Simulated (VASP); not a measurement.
# Sn (Fd-3m) in VASP: notebook

Sn is run at these levels: PBEsol; tasks: single point.

Program: VASP 6.6.1. These are calculated values, not measurements. Logs are shortened: lines on timing, memory, paths and dates and some standing lists are left out, and cuts for length are marked.

## 1. The cell of the first run

Symmetry: Fd-3m, No. 227, cubic system. The conventional cell has a = 6.538 Å, b = 6.538 Å, c = 6.538 Å, α = 90.00°, β = 90.00°, γ = 90.00°. Within 3.7 Å of Sn (site symmetry -43m) lie 4 Sn at 2.83 Å.

This isn't the form of Sn at room conditions, which is tetragonal (white tin).

## 2. Single point, PBEsol

Input file INCAR:

```
SYSTEM = Sn
PREC = Accurate
ENCUT = 500
EDIFF = 1E-6
ISMEAR = -1
SIGMA = 0.02
LREAL = .False.
LASPH = .True.
NELM = 120
ALGO = Normal
ISIF = 2
LWAVE = .False.
LCHARG = .True.
GGA = PS
LELF = .True.
LVHAR = .True.
NBANDS = 21
GGA_COMPAT = .False.
```

Input file KPOINTS:

```
Automatic mesh
0
Gamma
  9 9 9
  0 0 0
```

Input file POSCAR:

```
Sn
1.0
    0.0000000000      3.2690237714      3.2690237714
    3.2690237714      0.0000000000      3.2690237714
    3.2690237714      3.2690237714      0.0000000000
Sn
2
Direct
   -0.1250000000     -0.1250000000     -0.1250000000
    0.1250000000      0.1250000000      0.1250000000
```

Potentials or basis: VASP PAW PBE potentials, release 64 (Sn_d).

On the command line:

```bash
cat potpaw_PBE.64/Sn_d/POTCAR > POTCAR
mpirun -np 1 vasp_std > vasp.out
```

OUTCAR:

```text
SYSTEM = Sn
   PREC = Accurate
   ENCUT = 500
   EDIFF = 1E-6
   ISMEAR = -1
   LREAL = .False.
   LASPH = .True.
   NELM = 120
   ISIF = 2
   GGA = PS

 ion  position               nearest neighbor table
   1  0.875  0.875  0.875-   2 2.83   2 2.83   2 2.83   2 2.83
   2  0.125  0.125  0.125-   1 2.83   1 2.83   1 2.83   1 2.83

  LATTYP: Found a face centered cubic cell.
 ALAT       =     6.5380475428

  Lattice vectors:

 A1 = (   0.0000000000,   3.2690237714,   3.2690237714)
 A2 = (   3.2690237714,   0.0000000000,   3.2690237714)
 A3 = (   3.2690237714,   3.2690237714,   0.0000000000)

Analysis of symmetry for initial positions (statically):
=====================================================================
 Subroutine PRICEL returns:
 Original cell was already a primitive cell.

 Routine SETGRP: Setting up the symmetry group for a
 face centered cubic supercell.

 Subroutine GETGRP returns: Found 48 space group operations
 (whereof 12 operations were pure point group operations)
 out of a pool of 48 trial point group operations.

The static configuration has the point symmetry D_3d.
 The point group associated with its full space group is O_h .

Analysis of symmetry for dynamics (positions and initial velocities):
=====================================================================
 Subroutine PRICEL returns:
 Original cell was already a primitive cell.

 Routine SETGRP: Setting up the symmetry group for a
 face centered cubic supercell.

 Subroutine GETGRP returns: Found 48 space group operations
 (whereof 12 operations were pure point group operations)
 out of a pool of 48 trial point group operations.

The dynamic configuration has the point symmetry D_3d.
 The point group associated with its full space group is O_h .

 Subroutine INISYM returns: Found 48 space group operations
 (whereof 12 operations are pure point group operations),
 and found     1 'primitive' translations

----------------------------------------------------------------------------------------

                                     Primitive cell

  volume of cell :      69.8690

  direct lattice vectors                    reciprocal lattice vectors
     0.000000000  3.269023771  3.269023771    -0.152950861  0.152950861  0.152950861
     3.269023771  0.000000000  3.269023771     0.152950861 -0.152950861  0.152950861
     3.269023771  3.269023771  0.000000000     0.152950861  0.152950861 -0.152950861

  length of vectors
     4.623097753  4.623097753  4.623097753     0.264918662  0.264918662  0.264918662

  position of ions in fractional coordinates (direct lattice)
     0.875000000  0.875000000  0.875000000
     0.125000000  0.125000000  0.125000000

  ion indices of the primitive-cell ions
   primitive index   ion index
                 1           1
                 2           2

----------------------------------------------------------------------------------------

 KPOINTS: Automatic mesh

Automatic generation of k-mesh.
 Grid dimensions read from file:
 generate k-points for:    9    9    9

 Generating k-lattice:

  Cartesian coordinates                     Fractional coordinates (reciprocal lattice)
    -0.016994540  0.016994540  0.016994540     0.111111111  0.000000000  0.000000000
     0.016994540 -0.016994540  0.016994540     0.000000000  0.111111111  0.000000000
     0.016994540  0.016994540 -0.016994540     0.000000000  0.000000000  0.111111111

  Length of vectors
     0.029435407  0.029435407  0.029435407

  Shift w.r.t. Gamma in fractional coordinates (k-lattice)
     0.000000000  0.000000000  0.000000000

 Subroutine IBZKPT returns following result:
 ===========================================

 Found     35 irreducible k-points:

 Following reciprocal coordinates:
            Coordinates               Weight
  0.000000  0.000000  0.000000      1.000000
  0.111111  0.000000  0.000000      8.000000
  0.222222  0.000000  0.000000      8.000000
  0.333333  0.000000  0.000000      8.000000
  0.444444  0.000000  0.000000      8.000000
  0.111111  0.111111  0.000000      6.000000
[... 16 lines left out ...]
 -0.333333  0.333333  0.000000     12.000000
  0.444444  0.444444  0.000000      6.000000
 [... further k-points ...]
   k-points           NKPTS =     35   k-points in BZ     NKDIM =     35   number of bands    NBANDS=     21
   number of dos      NEDOS =    301   number of ions     NIONS =      2
   total plane-waves  NPLWV =  46656
   dimension x,y,z NGX =    36 NGY =   36 NGZ =   36
   dimension x,y,z NGXF=    72 NGYF=   72 NGZF=   72
   ions per type =               2
   NGX,Y,Z   is equivalent  to a cutoff of  12.95, 12.95, 12.95 a.u.
   NGXF,Y,Z  is equivalent  to a cutoff of  25.89, 25.89, 25.89 a.u.
 SYSTEM =  Sn
   PREC   = accura    normal or accurate (medium, high low for compatibility)
   ISTART =      0    job   : 0-new  1-cont  2-samecut
   ICHARG =      2    charge: 1-file 2-atom 10-const
   ISPIN  =      1    spin polarized calculation?
   LNONCOLLINEAR =      F non collinear calculations
   LSORBIT =      F    spin-orbit coupling
   LASPH  =      T    aspherical Exc in radial PAW
   ENCUT  =  500.0 eV  36.75 Ry    6.06 a.u.   8.43  8.43  8.43*2*pi/ulx,y,z
   NELM   =    120;   NELMIN=  2; NELMDL= -5     # of ELM steps
   EDIFF  = 0.1E-05   stopping-criterion for ELM
   LREAL  =      F    real-space projection
   EDIFFG = 0.1E-04   stopping-criterion for IOM
   NSW    =      0    number of steps for IOM
   IBRION =     -1    ionic relax: 0-MD 1-quasi-New 2-CG
   NFREE  =      0    steps in history (QN), initial steepest desc. (CG)
   ISIF   =      2    stress and relaxation
   ISYM   =      2    0-nonsym 1-usesym 2-fastsym
   POTIM  = 0.5000    time-step for ionic-motion
   TEBEG  =    0.0;   TEEND  =   0.0 temperature during run
   PSTRESS=    0.0 pullay stress
   NELECT =      28.0000    total number of electrons
   NUPDOWN=      -1.0000    fix difference up-down
   EMIN   =  10.00;   EMAX   =-10.00  energy-range for DOS
   EFERMI =   0.00;   METHOD = LEGACY
   ISMEAR =    -1;   SIGMA  =   0.02  broadening in eV -4-tet -1-fermi 0-gaus
   EFERMI_NEDOS =   21; number of points for ismear=-14 and -15
   IALGO  =     38    algorithm
   IMIX   =      4    mixing-type and parameters
     AMIX     =   0.40;   BMIX     =  1.00
     AMIX_MAG =   1.60;   BMIX_MAG =  1.00
  volume/ion in A,a.u.               =      34.93       235.75
  Fermi-wavevector in a.u.,A,eV,Ry     =   1.206978  2.280858 19.820918  1.456796
  Thomas-Fermi vector in A             =   2.342630
   LORBIT       =      0    0 simple, 1 ext, 2 COOP (PROOUT), +10 PAW based schemes
   GGA     = PS    functional components
   LHFCALC =     F    Hartree Fock is set to
   AEXX    =    0.0000 exact exchange contribution
   IVDW    =     0    specifies the selected vdW correction
   LEPSILON=     F    determine dielectric tensor
   LRPA    =     F    only Hartree local field effects (RPA)
 non-spin polarized calculation
  energy-cutoff  :      500.00
  volume of cell :       69.87
 maximum number of plane-waves:      1807
 NGX is ok and might be reduce to    36

 number of electron      27.9999987 magnetization

 Free energy of the ion-electron system (eV)
  ---------------------------------------------------
  ext. energy  EPLUGINS =         0.00000000
  ---------------------------------------------------
  free energy    TOTEN  =        -8.46050043 eV

  energy without entropy =       -8.45990104  energy(sigma->0) =       -8.46020074

 E-fermi :   5.1657     XC(G=0):  -8.9676

 val. band max:        5.1166779509   @ k =   0.1111   0.0000   0.0000
 cond. band min:       5.1711742741   @ k =   0.4444   0.0000   0.0000
 fundamental gap:      0.0544963232
 Fermi energy:         5.1657253318

 k-point     1 :       0.0000    0.0000    0.0000
  band No.  band energies     occupation
      1     -16.2996      2.00000
      2     -16.2996      2.00000
      3     -16.2996      2.00000
      4     -16.2423      2.00000
      5     -16.2423      2.00000
      6     -15.9485      2.00000
[... 13 lines left out ...]
     20      13.1724      0.00000
     21      13.1724      0.00000

 k-point     2 :       0.1111    0.0000    0.0000
  band No.  band energies     occupation
      1     -16.3081      2.00000
      2     -16.3081      2.00000
      3     -16.2967      2.00000
      4     -16.2305      2.00000
      5     -16.2305      2.00000
      6     -15.9675      2.00000
[... 13 lines left out ...]
     20      12.3734      0.00000
     21      12.3734      0.00000

 k-point     3 :       0.2222    0.0000    0.0000
  band No.  band energies     occupation
      1     -16.3211      2.00000
      2     -16.3211      2.00000
      3     -16.2893      2.00000
      4     -16.2096      2.00000
      5     -16.2096      2.00000
      6     -15.9873      2.00000
[... 13 lines left out ...]
     20      12.0380      0.00000
     21      12.0380      0.00000

 k-point     4 :       0.3333    0.0000    0.0000
  band No.  band energies     occupation
      1     -16.3298      2.00000
      2     -16.3298      2.00000
      3     -16.2805      2.00000
      4     -16.1933      2.00000
      5     -16.1933      2.00000
      6     -16.0004      2.00000
[... 13 lines left out ...]
     20      12.5186      0.00000
     21      12.5186      0.00000

 k-point     5 :       0.4444    0.0000    0.0000
  band No.  band energies     occupation
      1     -16.3336      2.00000
      2     -16.3336      2.00000
      3     -16.2745      2.00000
      4     -16.1857      2.00000
      5     -16.1857      2.00000
      6     -16.0060      2.00000
[... 13 lines left out ...]
     20      13.5975      0.00000
     21      13.5975      0.00000
[... 382 lines left out ...]
     20      14.4587      0.00000
     21      14.9373      0.00000

 k-point    22 :      -0.4444    0.3333    0.0000
  band No.  band energies     occupation
      1     -16.3660      2.00000
      2     -16.3476      2.00000
      3     -16.2258      2.00000
      4     -16.1423      2.00000
      5     -16.1201      2.00000
      6     -16.0836      2.00000
[... 13 lines left out ...]
     20      13.7355      0.00000
     21      15.3794      0.00000

 k-point    23 :      -0.3333    0.3333    0.0000
  band No.  band energies     occupation
      1     -16.3703      2.00000
      2     -16.3484      2.00000
      3     -16.2190      2.00000
      4     -16.1247      2.00000
      5     -16.1173      2.00000
      6     -16.0967      2.00000
[... 13 lines left out ...]
     20      12.5542      0.00000
     21      15.7559      0.00000

 k-point    24 :       0.4444    0.4444    0.0000
  band No.  band energies     occupation
      1     -16.3472      2.00000
      2     -16.3472      2.00000
      3     -16.2455      2.00000
      4     -16.1894      2.00000
      5     -16.1162      2.00000
      6     -16.0640      2.00000
[... 13 lines left out ...]
     20      14.9104      0.00000
     21      15.3711      0.00000

 [... further k-points ...]
[... 5 lines left out ...]
  --------------------------------------------------------------------------------------
  -------------------------------------------------------------------------------------
  Total       -0.0150509     -0.0150509     -0.0150509     -0.0000000      0.0000000      0.0000000
  in kB       -0.3451352     -0.3451352     -0.3451352     -0.0000000      0.0000000      0.0000000
  external PRESSURE =      -0.3451352 kB  Pullay stress =       0.0000000 kB

 VOLUME and BASIS-vectors are now :
 -----------------------------------------------------------------------------
  energy-cutoff  :      500.00
  volume of cell :       69.87
      direct lattice vectors                 reciprocal lattice vectors
     0.000000000  3.269023771  3.269023771    -0.152950861  0.152950861  0.152950861
     3.269023771  0.000000000  3.269023771     0.152950861 -0.152950861  0.152950861
     3.269023771  3.269023771  0.000000000     0.152950861  0.152950861 -0.152950861

 POSITION                                       TOTAL-FORCE (eV/Angst)
 -----------------------------------------------------------------------------------
      5.72079      5.72079      5.72079        -0.000000     -0.000000     -0.000000
      0.81726      0.81726      0.81726         0.000000      0.000000      0.000000
 -----------------------------------------------------------------------------------
    total drift:                                0.000000      0.000000      0.000000

  FREE ENERGIE OF THE ION-ELECTRON SYSTEM (eV)
  ---------------------------------------------------
  free  energy   TOTEN  =        -8.4605004342 eV

  energy  without entropy=       -8.4599010407  energy(sigma->0) =       -8.46020074
```

Run time: 32 s. Hardware: 1 thread of Intel Xeon (Emerald Rapids), shared host; peak memory 0.21 GiB.

Results:

- Free energy: -8.4605 eV
- Pressure: 0.0 GPa
- Band gap on the k mesh: zero (bands 14 and 15 overlap by 0.17 eV)

Caveat: the PAW data sets were made with another functional, which shifts forces and pressure a little; spin-orbit coupling is left out, which moves the levels of the heavy elements.

## 3. Single point, PBEsol

Input file INCAR:

```
SYSTEM = Sn
ALGO = Normal
EDIFF = 1E-6
ENCUT = 520
GGA = PS
ISIF = 2
ISMEAR = -1
LASPH = .True.
LCHARG = .False.
LREAL = .False.
LWAVE = .False.
NBANDS = 36
NELM = 80
PREC = Accurate
SIGMA = 0.02
```

Input file KPOINTS:

```
k-points
0
Gamma
  6 4 6
  0 0 0
```

Input file POSCAR:

```
Sn
1.0
   -3.2690239869      3.2690239869      0.0000000000
    0.0000000000      0.0000000000      6.5380479738
    3.2690239869      3.2690239869      0.0000000000
Sn
4
Direct
    0.5000000000      0.3750000000      0.2500000000
    0.0000000000      0.8750000000      0.7500000000
    0.0000000000      0.1250000000      0.2500000000
    0.5000000000      0.6250000000      0.7500000000
```

Potentials or basis: VASP PAW PBE potentials, release 64 (Sn_d).

On the command line:

```bash
cat potpaw_PBE.64/Sn_d/POTCAR > POTCAR
mpirun -np 1 vasp_std > vasp.out
```

OUTCAR:

```text
SYSTEM = Sn
   EDIFF = 1E-6
   ENCUT = 520
   GGA = PS
   ISIF = 2
   ISMEAR = -1
   LASPH = .True.
   LREAL = .False.
   NELM = 80
   PREC = Accurate

 ion  position               nearest neighbor table
   1  0.500  0.375  0.250-   3 2.83   4 2.83   4 2.83   3 2.83
   2  0.000  0.875  0.750-   3 2.83   4 2.83   3 2.83   4 2.83
   3  0.000  0.125  0.250-   1 2.83   2 2.83   2 2.83   1 2.83
   4  0.500  0.625  0.750-   1 2.83   2 2.83   1 2.83   2 2.83

  LATTYP: Found a simple tetragonal cell.
 ALAT       =     4.6230980580
 C/A-ratio  =     1.4142135624

  Lattice vectors:

[... 1143 lines left out ...]
 [... further k-points ...]
[... 5 lines left out ...]
  --------------------------------------------------------------------------------------
  -------------------------------------------------------------------------------------
  Total        0.1190525      0.1190525     -0.0499639      0.0000000      0.0000000      0.0000000
  in kB        1.3650065      1.3650065     -0.5728659      0.0000000      0.0000000      0.0000000
  external PRESSURE =       0.7190490 kB  Pullay stress =       0.0000000 kB

 VOLUME and BASIS-vectors are now :
 -----------------------------------------------------------------------------
  energy-cutoff  :      520.00
  volume of cell :      139.74
      direct lattice vectors                 reciprocal lattice vectors
    -3.269023987  3.269023987  0.000000000    -0.152950851  0.152950851  0.000000000
     0.000000000  0.000000000  6.538047974     0.000000000  0.000000000  0.152950851
     3.269023987  3.269023987  0.000000000     0.152950851  0.152950851  0.000000000

 POSITION                                       TOTAL-FORCE (eV/Angst)
 -----------------------------------------------------------------------------------
     -0.81726      2.45177      2.45177        -0.000000      0.000000      0.000000
      2.45177      2.45177      5.72079         0.000000      0.000000      0.000000
      0.81726      0.81726      0.81726         0.000000     -0.000000      0.000000
      0.81726      4.08628      4.08628         0.000000     -0.000000     -0.000000
 -----------------------------------------------------------------------------------
    total drift:                                0.000000      0.000000     -0.000000

  FREE ENERGIE OF THE ION-ELECTRON SYSTEM (eV)
  ---------------------------------------------------
  free  energy   TOTEN  =       -16.9136450494 eV

  energy  without entropy=      -16.9126034465  energy(sigma->0) =      -16.91312425
```

Run time: 54 s. Hardware: 1 thread of Intel Xeon 8481C, shared host; peak memory 0.29 GiB.

Results:

```yaml
Free_energy: -16.9136 eV
Pressure: 0.1 GPa
Band_gap_on_the_k_mesh: zero (bands 28 and 29 overlap by 0.19 eV)
```

Levels at points of the mesh, in eV from the Fermi level:
| k point | band 26 | band 27 | band 28 | band 29 | band 30 | band 31 |
| --- | --- | --- | --- | --- | --- | --- |
| (0.00, 0.00, 0.00) | -0.79 | 0.14 | 0.14 | 0.14 | 0.84 | 0.84 |
| (0.50, 0.00, 0.00) | -2.89 | -1.10 | -1.10 | 1.53 | 1.53 | 3.96 |
| (0.00, 0.50, 0.00) | -1.50 | -1.50 | -1.50 | 1.00 | 1.00 | 2.14 |
| (0.50, 0.50, 0.00) | -1.03 | -1.03 | -1.03 | -0.05 | -0.05 | 3.26 |
| (0.50, 0.00, 0.50) | -2.35 | -2.35 | -2.35 | 0.84 | 0.84 | 0.84 |
| (0.50, 0.50, 0.50) | -2.92 | -2.92 | -2.92 | 3.38 | 3.38 | 3.38 |

Caveat: the PAW data sets were made with another functional, which shifts forces and pressure a little; spin-orbit coupling is left out, which moves the levels of the heavy elements.

The gap in the log of VASP goes by the Fermi energy; the results here count the filled bands.